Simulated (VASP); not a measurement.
# ZnS (F-43m) in VASP: a series of runs, part 2 of 2

VASP 6.6.1. The steps go on from the part before.

## (4) Single point, r2SCAN (18.39 Å³/atom)

This run uses another cell than the first one, of 18.39 Å³/atom.

Contents of POSCAR:

```
ZnS
1.0
    0.0000000000      2.6395255952      2.6395255952
    2.6395255952      0.0000000000      2.6395255952
    2.6395255952      2.6395255952      0.0000000000
Zn S
1 1
Direct
    0.2500000000      0.2500000000      0.2500000000
    0.0000000000      0.0000000000      0.0000000000
```

Contents of INCAR.step1:

```
SYSTEM = ZnS
ALGO = Normal
EDIFF = 1E-5
ENCUT = 550
GGA = PE
GGA_COMPAT = .False.
ISMEAR = 0
LASPH = .True.
LCHARG = .False.
LREAL = .False.
LWAVE = .True.
NBANDS = 16
NELM = 120
PREC = Accurate
SIGMA = 0.02
```

Contents of INCAR.step2:

```
SYSTEM = ZnS
ALGO = Normal
EDIFF = 1E-6
ENCUT = 550
GGA_COMPAT = .False.
ISIF = 2
ISMEAR = 0
ISTART = 1
LASPH = .True.
LCHARG = .False.
LMIXTAU = .True.
LREAL = .False.
LWAVE = .False.
METAGGA = R2SCAN
NBANDS = 16
NELM = 120
PREC = Accurate
SIGMA = 0.02
```

Contents of KPOINTS:

```
k-points
0
Gamma
  8 8 8
  0 0 0
```

Run with:

```
$ cat potpaw_PBE.64/Zn/POTCAR potpaw_PBE.64/S/POTCAR > POTCAR
$ cp INCAR.step1 INCAR
$ mpirun -np 1 vasp_std > vasp.out
$ cp INCAR.step2 INCAR
$ mpirun -np 1 vasp_std > vasp.out
```

It took 80 s on 1 thread of Intel Xeon 8481C, shared host; peak memory 0.18 GiB.

The run converged. Its results:

```yaml
Free_energy: -18.8279 eV
Pressure: 5.6 GPa
Band_gap_on_the_k_mesh: 3.01 eV
```

Levels at points of the mesh, in eV from the valence-band top:
| k point | band 7 | band 8 | band 9 | band 10 | band 11 | band 12 |
| --- | --- | --- | --- | --- | --- | --- |
| (0.00, 0.00, 0.00) | 0.00 | 0.00 | 0.00 | 3.01 | 6.84 | 6.84 |
| (0.50, 0.00, 0.00) | -5.86 | -1.00 | -1.00 | 3.95 | 7.34 | 7.34 |
| (0.50, 0.50, 0.00) | -4.90 | -2.56 | -2.56 | 3.56 | 4.45 | 12.33 |

Caveat: the cell stands under pressure; the PAW data sets were made with another functional, which shifts forces and pressure a little. r2SCAN opens gaps a little over a GGA but as a rule still falls short of measured ones.

## (5) Relaxation of cell and atoms, r2SCAN

This run uses another cell than the first one, of 19.56 Å³/atom.

Contents of POSCAR:

```
ZnS
1.0
    0.0000000000      2.6945314680      2.6945314680
    2.6945314680      0.0000000000      2.6945314680
    2.6945314680      2.6945314680      0.0000000000
Zn S
1 1
Direct
    0.2500000000      0.2500000000      0.2500000000
    0.0000000000      0.0000000000      0.0000000000
```

Contents of INCAR.step1:

```
  PREC = Accurate
  ENCUT = 550
  ISMEAR = 0
  SIGMA = 0.01
  LREAL = F
  LASPH = T
  NELM = 120
  GGA = PE
  ALGO = Normal
  EDIFF = 1E-5
  LWAVE = T
  LCHARG = F
  GGA_COMPAT = F
  IBRION = 2
  ISIF = 3
  EDIFFG = -0.005
  NELMIN = 4
  NSW = 100
```

Contents of INCAR.step2:

```
  PREC = Accurate
  ENCUT = 550
  EDIFF = 1E-7
  ISMEAR = 0
  SIGMA = 0.01
  LREAL = F
  LASPH = T
  NELM = 120
  ALGO = Normal
  ISIF = 3
  LWAVE = F
  LCHARG = F
  METAGGA = R2SCAN
  LMIXTAU = T
  IBRION = 2
  NSW = 80
  EDIFFG = -0.001
  ISTART = 1
  GGA_COMPAT = F
  NELMIN = 4
```

Contents of KPOINTS:

```
Automatic mesh
0
Gamma
  8 8 8
```

Potentials or basis: VASP PAW PBE potentials, release 64 (Zn, S).

Run with:

```
$ cat potpaw_PBE.64/Zn/POTCAR potpaw_PBE.64/S/POTCAR > POTCAR
$ cp INCAR.step1 INCAR
$ mpirun -np 1 vasp_std > vasp.out
$ cp INCAR.step2 INCAR
$ mpirun -np 1 vasp_std > vasp.out
```

OUTCAR:

```text
PREC = Accurate
   ENCUT = 550
   EDIFF = 1E-7
   ISMEAR = 0
   LREAL = F
   LASPH = T
   NELM = 120
   ISIF = 3
   METAGGA = R2SCAN
   IBRION = 2
   NSW = 80
   EDIFFG = -0.001
   ISTART = 1
   NELMIN = 4

 ion  position               nearest neighbor table
   1  0.250  0.250  0.250-   2 2.33   2 2.33   2 2.33   2 2.33
   2  0.000  0.000  0.000-   1 2.33   1 2.33   1 2.33   1 2.33

  LATTYP: Found a face centered cubic cell.
 ALAT       =     5.3890629360

  Lattice vectors:

 A1 = (   0.0000000000,   2.6945314680,   2.6945314680)
 A2 = (   2.6945314680,   0.0000000000,   2.6945314680)
 A3 = (   2.6945314680,   2.6945314680,   0.0000000000)

Analysis of symmetry for initial positions (statically):
[... 269 lines left out ...]
      4      -4.6256      2.00000
      5      -4.0699      2.00000
      6      -4.0699      2.00000
      7       1.9054      2.00000
      8       1.9054      2.00000
      9       1.9054      2.00000
     10       4.6173      0.00000
     11       8.8020      0.00000
     12       8.8020      0.00000
     13       8.8020      0.00000
[... 354 lines left out ...]
  band No.  band energies     occupation
      1     -10.7085      2.00000
      2      -4.4833      2.00000
      3      -4.4239      2.00000
      4      -4.1303      2.00000
      5      -4.0585      2.00000
      6      -3.8004      2.00000
      7      -3.1049      2.00000
      8      -0.5018      2.00000
      9       0.3913      2.00000
     10       7.3086      0.00000
     11       8.2561      0.00000
     12      10.3227      0.00000
     13      11.5253      0.00000

 [... further k-points ...]

------------------------ aborting loop because EDIFF is reached ----------------------------------------

  FORCE on cell =-STRESS in cart. coord.  units (eV):
  Direction    XX          YY          ZZ          XY          YZ          ZX
  --------------------------------------------------------------------------------------
  -------------------------------------------------------------------------------------
  Total       -0.0017849     -0.0017849     -0.0017849      0.0000000      0.0000000      0.0000000
  in kB       -0.0730590     -0.0730590     -0.0730590      0.0000000      0.0000000      0.0000000
  external PRESSURE =      -0.0730590 kB  Pullay stress =       0.0000000 kB
[... 17 lines left out ...]
  FREE ENERGIE OF THE ION-ELECTRON SYSTEM (eV)
  ---------------------------------------------------
  free  energy   TOTEN  =       -18.8663702946 eV

  energy  without entropy=      -18.8663702946  energy(sigma->0) =      -18.86637029

 reached required accuracy - stopping structural energy minimisation
```

OSZICAR.step1:

```text
N       E                     dE             d eps       ncg     rms          rms(c)
DAV:   1     0.866382198134E+02    0.86638E+02   -0.90765E+03   754   0.170E+03
DAV:   2    -0.878494465407E+00   -0.87517E+02   -0.82561E+02   802   0.298E+02
DAV:   3    -0.717884919554E+01   -0.63004E+01   -0.62614E+01   934   0.734E+01
[... 21 lines left out ...]
DAV:   2    -0.685546014178E+01    0.22918E-01   -0.84256E-02   899   0.946E+00    0.445E-01
DAV:   3    -0.685284244728E+01    0.26177E-02   -0.32411E-03   789   0.636E-01    0.200E-01
DAV:   4    -0.685223451571E+01    0.60793E-03   -0.38261E-04   902   0.319E-01    0.108E-01
DAV:   5    -0.685212990877E+01    0.10461E-03   -0.10348E-04  1131   0.213E-01    0.216E-02
DAV:   6    -0.685212840476E+01    0.15040E-05   -0.32088E-05   629   0.711E-02
   3 F= -.68521284E+01 E0= -.68521284E+01  d E =-.935275E-02
```

Wall time 2.3 min (1 thread of Intel Xeon 8481C, shared host); peak memory 0.18 GiB.

Results:

- Free energy: -18.8664 eV
- Relaxed volume: 19.57 Å³/atom
- Relaxed cell: a = 3.811 Å, b = 3.811 Å, c = 3.811 Å, α = 60.00°, β = 60.00°, γ = 60.00°
- Space group after relaxing (to 0.1 Å): F-43m (No. 216)
- Ionic steps: 3
- Pressure after relaxing: 0.0 GPa
- Band gap on the k mesh: 2.71 eV

Final structure:
```
Zn S
1.0
     0.00000    2.69488    2.69488
     2.69488    0.00000    2.69488
     2.69488    2.69488    0.00000
Zn S
1 1
Direct
  0.25000 0.25000 0.25000
  0.00000 0.00000 0.00000
```

Levels at points of the mesh, in eV from the valence-band top:
```csv
k point,band 6,band 7,band 8,band 9,band 10,band 11,band 12,band 13
"(0.00, 0.00, 0.00)",-5.98,0.00,0.00,0.00,2.71,6.90,6.90,6.90
"(0.50, 0.00, 0.00)",-5.77,-5.45,-0.90,-0.90,3.83,7.39,7.39,9.45
"(0.50, 0.50, 0.00)",-5.76,-4.65,-2.31,-2.31,3.71,4.48,11.82,12.88
```

Caveat: the PAW data sets were made with another functional, which shifts forces and pressure a little.

## (6) Single point, r2SCAN

This run uses another cell than the first one, of 19.56 Å³/atom.

Contents of POSCAR:

```
ZnS
1.0
    0.0000000000      2.6945314664      2.6945314664
    2.6945314664      0.0000000000      2.6945314664
    2.6945314664      2.6945314664      0.0000000000
Zn S
1 1
Direct
    0.2500000000      0.2500000000      0.2500000000
    0.0000000000      0.0000000000      0.0000000000
```

Contents of INCAR.step1:

```
PREC = Accurate
ENCUT = 550
ISMEAR = 0
SIGMA = 0.01
LREAL = False
LASPH = True
NELM = 120
NBANDS = 16
GGA = PE
ALGO = Normal
EDIFF = 1E-5
LWAVE = True
LCHARG = False
GGA_COMPAT = False
```

Contents of INCAR.step2:

```
PREC = Accurate
ENCUT = 550
EDIFF = 1E-6
ISMEAR = 0
SIGMA = 0.01
LREAL = False
LASPH = True
NELM = 120
ALGO = Normal
ISIF = 2
LWAVE = False
LCHARG = False
METAGGA = R2SCAN
LMIXTAU = True
NBANDS = 16
ISTART = 1
GGA_COMPAT = False
```

KPOINTS is that of step 5.

Potentials or basis: VASP PAW PBE potentials, release 64 (Zn, S).

Run with:

```
$ cat potpaw_PBE.64/Zn/POTCAR potpaw_PBE.64/S/POTCAR > POTCAR
$ cp INCAR.step1 INCAR
$ mpirun -np 1 vasp_std > vasp.out
$ cp INCAR.step2 INCAR
$ mpirun -np 1 vasp_std > vasp.out
```

OUTCAR:

```text
PREC = Accurate
   ENCUT = 550
   EDIFF = 1E-6
   ISMEAR = 0
   LREAL = False
   LASPH = True
   NELM = 120
   ISIF = 2
   METAGGA = R2SCAN
   ISTART = 1

 ion  position               nearest neighbor table
   1  0.250  0.250  0.250-   2 2.33   2 2.33   2 2.33   2 2.33
   2  0.000  0.000  0.000-   1 2.33   1 2.33   1 2.33   1 2.33

  LATTYP: Found a face centered cubic cell.
 ALAT       =     5.3890629328

  Lattice vectors:

 A1 = (   0.0000000000,   2.6945314664,   2.6945314664)
 A2 = (   2.6945314664,   0.0000000000,   2.6945314664)
 A3 = (   2.6945314664,   2.6945314664,   0.0000000000)

Analysis of symmetry for initial positions (statically):
=====================================================================
 Subroutine PRICEL returns:
 Original cell was already a primitive cell.

 Routine SETGRP: Setting up the symmetry group for a
 face centered cubic supercell.

 Subroutine GETGRP returns: Found 24 space group operations
 (whereof 24 operations were pure point group operations)
 out of a pool of 48 trial point group operations.

The static configuration has the point symmetry T_d .

Analysis of symmetry for dynamics (positions and initial velocities):
=====================================================================
 Subroutine PRICEL returns:
 Original cell was already a primitive cell.

 Routine SETGRP: Setting up the symmetry group for a
 face centered cubic supercell.

 Subroutine GETGRP returns: Found 24 space group operations
 (whereof 24 operations were pure point group operations)
 out of a pool of 48 trial point group operations.

The dynamic configuration has the point symmetry T_d .

 Subroutine INISYM returns: Found 24 space group operations
 (whereof 24 operations are pure point group operations),
 and found     1 'primitive' translations

----------------------------------------------------------------------------------------

                                     Primitive cell

  volume of cell :      39.1273
[... 109 lines left out ...]
     AMIX_MAG =   1.60;   BMIX_MAG =  1.00
  volume/ion in A,a.u.               =      19.56       132.02
  Fermi-wavevector in a.u.,A,eV,Ry     =   1.263783  2.388203 21.730500  1.597147
  Thomas-Fermi vector in A             =   2.397122
   LORBIT       =      0    0 simple, 1 ext, 2 COOP (PROOUT), +10 PAW based schemes
   METAGGA = R2SCAN    functional components
   LHFCALC =     F    Hartree Fock is set to
   AEXX    =    0.0000 exact exchange contribution
   IVDW    =     0    specifies the selected vdW correction
   LEPSILON=     F    determine dielectric tensor
   LRPA    =     F    only Hartree local field effects (RPA)
 non-spin polarized calculation
 Gauss-broadening in eV      SIGMA  =   0.01
  energy-cutoff  :      550.00
  volume of cell :       39.13
 maximum number of plane-waves:      1162
 NGX is ok and might be reduce to    30

 number of electron      18.0000017 magnetization

 Free energy of the ion-electron system (eV)
  ---------------------------------------------------
  ext. energy  EPLUGINS =         0.00000000
  ---------------------------------------------------
  free energy    TOTEN  =       -18.86637773 eV

  energy without entropy =      -18.86637773  energy(sigma->0) =      -18.86637773

 E-fermi :   1.9779     XC(G=0): -10.3262

 val. band max:        1.9091256207   @ k =   0.0000   0.0000   0.0000
 cond. band min:       4.6226554713   @ k =   0.0000   0.0000   0.0000
 fundamental gap:      2.7135298505
 Fermi energy:         1.9779406133

 k-point     1 :       0.0000    0.0000    0.0000
  band No.  band energies     occupation
      1     -11.8261      2.00000
      2      -4.6234      2.00000
      3      -4.6234      2.00000
      4      -4.6234      2.00000
      5      -4.0671      2.00000
      6      -4.0671      2.00000
[... 433 lines left out ...]
      3      -4.4215      2.00000
      4      -4.1277      2.00000
      5      -4.0558      2.00000
      6      -3.7975      2.00000
[... 8 lines left out ...]
     15      16.0910      0.00000
     16      16.9601      0.00000

 [... further k-points ...]

------------------------ aborting loop because EDIFF is reached ----------------------------------------

  FORCE on cell =-STRESS in cart. coord.  units (eV):
  Direction    XX          YY          ZZ          XY          YZ          ZX
  --------------------------------------------------------------------------------------
  -------------------------------------------------------------------------------------
  Total       -0.0025279     -0.0025279     -0.0025279      0.0000000      0.0000000     -0.0000000
  in kB       -0.1035100     -0.1035100     -0.1035100      0.0000000      0.0000000     -0.0000000
  external PRESSURE =      -0.1035100 kB  Pullay stress =       0.0000000 kB

 VOLUME and BASIS-vectors are now :
 -----------------------------------------------------------------------------
  energy-cutoff  :      550.00
  volume of cell :       39.13
      direct lattice vectors                 reciprocal lattice vectors
     0.000000000  2.694531466  2.694531466    -0.185561017  0.185561017  0.185561017
     2.694531466  0.000000000  2.694531466     0.185561017 -0.185561017  0.185561017
     2.694531466  2.694531466  0.000000000     0.185561017  0.185561017 -0.185561017

 POSITION                                       TOTAL-FORCE (eV/Angst)
 -----------------------------------------------------------------------------------
      1.34727      1.34727      1.34727         0.000000      0.000000      0.000000
      0.00000      0.00000      0.00000        -0.000000     -0.000000     -0.000000
 -----------------------------------------------------------------------------------
    total drift:                                0.000001      0.000001      0.000001

  FREE ENERGIE OF THE ION-ELECTRON SYSTEM (eV)
  ---------------------------------------------------
  free  energy   TOTEN  =       -18.8663777342 eV

  energy  without entropy=      -18.8663777342  energy(sigma->0) =      -18.86637773
```

OSZICAR.step1:

```text
N       E                     dE             d eps       ncg     rms          rms(c)
DAV:   1     0.870777054677E+02    0.87078E+02   -0.89825E+03   928   0.139E+03
DAV:   2    -0.162767824230E+01   -0.88705E+02   -0.82250E+02  1032   0.267E+02
DAV:   3    -0.721439937988E+01   -0.55867E+01   -0.55588E+01  1200   0.633E+01
DAV:   4    -0.726998982087E+01   -0.55590E-01   -0.55572E-01  1088   0.646E+00
DAV:   5    -0.727053545449E+01   -0.54563E-03   -0.54562E-03  1200   0.624E-01    0.697E+00
DAV:   6    -0.686362246190E+01    0.40691E+00   -0.73510E-01  1376   0.301E+01    0.544E+00
DAV:   7    -0.684312649573E+01    0.20496E-01   -0.25423E-01  1120   0.456E+00    0.277E+00
DAV:   8    -0.684238335913E+01    0.74314E-03   -0.51258E-03  1176   0.887E-01    0.730E-01
DAV:   9    -0.684261488916E+01   -0.23153E-03   -0.12750E-03  1136   0.284E-01    0.963E-02
DAV:  10    -0.684278384492E+01   -0.16896E-03   -0.23137E-04  1104   0.123E-01    0.458E-02
DAV:  11    -0.684277478713E+01    0.90578E-05   -0.30529E-05  1088   0.601E-02
   1 F= -.68427748E+01 E0= -.68427748E+01  d E =-.155871E-52
```

Run time: 55 s. Hardware: 1 thread of Intel Xeon 8481C, shared host; peak memory 0.18 GiB.

Results:

- Free energy: -18.8664 eV
- Pressure: 0.0 GPa
- Band gap on the k mesh: 2.71 eV

Caveat: the PAW data sets were made with another functional, which shifts forces and pressure a little.

## (7) Overview

| task | cell | smearing | gap on the mesh (eV) | pressure (GPa) |
| --- | --- | --- | --- | --- |
| single point | a = 3.772 Å, angles 60.0°, 2 atoms | gaussian 0.02 eV | 2.86 | 2.5 |
| single point | a = 3.811 Å, angles 60.0°, 2 atoms | gaussian 0.02 eV | 2.71 | 0.0 |
| single point | a = 3.733 Å, angles 60.0°, 2 atoms | gaussian 0.02 eV | 3.01 | 5.6 |
| relaxation of cell and atoms | relaxed from a = 3.811 Å, angles 60.0°, 2 atoms | gaussian 0.01 eV | 2.71 | 0.0 |
| single point | a = 3.811 Å, angles 60.0°, 2 atoms | gaussian 0.01 eV | 2.71 | 0.0 |

Alike in all rows: level r2SCAN; potentials or basis VASP PAW PBE potentials, release 64 (Zn, S); no spin polarisation; k mesh 8 × 8 × 8; cutoff (eV) 550.

Caveats: the PAW data sets were made with another functional, which shifts forces and pressure a little; the cell stands under pressure (at least some runs).

Total energies depend on the potentials used, so only differences within one code and one set of settings carry meaning.

## (8) Against experiment

Step 3. Measured gap of ZnS: 3.85 eV (direct; 19 K; quoted in “Electronic, vibrational, and thermodynamic properties of ZnS (zincblende and rocksalt structure)”, 2009, arxiv:0911.5022). This calculation gives 2.71 eV (-1.14 eV). The value is that of r2SCAN, without temperature or zero-point motion.
